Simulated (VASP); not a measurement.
**Nb: relaxation of volume and atoms at fixed shape with PBEsol**

The system is Nb.

```
Nb
1.0
    -1.66395    1.66395    1.66395
     1.66395   -1.66395    1.66395
     1.66395    1.66395   -1.66395
Nb
1
Direct
  0.00000 0.00000 0.00000
```

```yaml
Program: VASP 6.6.1
Task: relaxation of volume and atoms at fixed shape
Functional: PBEsol
Potentials_or_basis: VASP PAW PBE potentials, release 64 (Nb_sv)
Cutoff: 500 eV
k_mesh: 9 × 9 × 9
Occupations: fermi-dirac, width 0.1 eV
Spin: no spin polarisation
Dipole_correction: no
Further_INCAR_settings: ALGO = Normal; EDIFF = 1e-07; IBRION = 2; EDIFFG = -0.03; NSW = 80; ISIF = 8
```

| Property | Result |
| --- | --- |
| Relaxed volume | 17.48 Å³/atom |
| Relaxed cell | a = 2.832 Å, b = 2.832 Å, c = 2.832 Å, α = 109.47°, β = 109.47°, γ = 109.47° |
| Space group after relaxing (to 0.1 Å) | Im-3m (No. 229) |
| Energy gained by relaxing | 27.7 meV/atom |
| Ionic steps | 4 |
| Pressure after relaxing | 0.0 GPa |
| Band gap on the k mesh | zero (an odd number of electrons rules out a gap without spin polarisation) |

The path:
```csv
step,energy change (eV),largest force (eV/Å),pressure (GPa),volume (Å³)
1,0.0000,0.0000,-8.93,18.43
2,0.0788,0.0000,22.34,15.82
3,-0.0277,0.0000,-0.31,17.51
4,-0.0277,0.0000,-0.03,17.48
```

Final structure:
```
Nb
1.0
    -1.63488    1.63488    1.63488
     1.63488   -1.63488    1.63488
     1.63488    1.63488   -1.63488
Nb
1
Direct
  0.00000 0.00000 0.00000
```

Levels at points of the mesh, in eV from the Fermi level:
| k point | band 2 | band 3 | band 4 | band 5 | band 6 | band 7 | band 8 | band 9 | band 10 |
| --- | --- | --- | --- | --- | --- | --- | --- | --- | --- |
| (0.00, 0.00, 0.00) | -29.52 | -29.52 | -29.52 | -6.07 | 0.31 | 0.31 | 0.31 | 3.33 | 3.33 |

It used 37 s of CPU time on 1 thread of Intel Xeon 8481C (shared host).

Caveat: the PAW data sets were made with another functional, which shifts forces and pressure a little.
